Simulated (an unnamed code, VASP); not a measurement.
**One calculation of TaS2, two programs**

```xyz
3
Lattice="3.2521 0.0000 0.0000 -1.6261 2.8164 0.0000 0.0000 0.0000 24.9200" Properties=species:S:1:pos:R:3 pbc="T T T"
S     1.6261    0.9388    7.7274
S     1.6261    0.9388   10.8739
Ta    0.0000    1.8776    9.3024
```

Alike in both runs: task single point; functional PBEsol; k mesh 12 × 12 × 1; occupations gaussian, width 0.04 eV; no spin polarisation.

|  | VASP | unnamed code |
| --- | --- | --- |
| version | VASP 6.6.1 | unnamed code |
| potentials or method | VASP PAW PBE potentials, release 64 (S, Ta_pv), cutoff 400 eV | scalar-relativistic, plane waves, PAW |
| valence electrons in the cell | 23 | 25 |

VASP gave:

| Quantity | Value |
| --- | --- |
| gap on the k mesh at the Fermi level (eV) | none |
| rms of the force components (eV/Å) | 0.018 |

Estimate the unnamed code's values.

gap on the k mesh at the Fermi level (eV): none; rms of the force components (eV/Å): 0.022.

VASP's potentials were made for PBE, not for PBEsol, and the unnamed code warns of the same on its side. A gap of «none» marks a metal or a gap that the smearing closes. VASP's potentials hold 23 valence electrons a cell and the unnamed code's 25, so a difference there can come from the potentials and not from the codes. The unnamed code's warnings: xc potential rough in thin density.

Spin-orbit coupling is off throughout.

How long it took:

- unnamed code: 5.3 s of wall time on 2 threads of an Intel Xeon Platinum 8488C (Sapphire Rapids), started by `dft run input.yaml --threads 2 --pin off --max-ram 5120MiB --backend cpu --events-out ev --progress --plain --runs-dir out`.

Each run was timed once on a host shared with other jobs, which can slow it. A time includes anything else that the run computed. The unnamed code was a development build. These times show the scale of the cost.
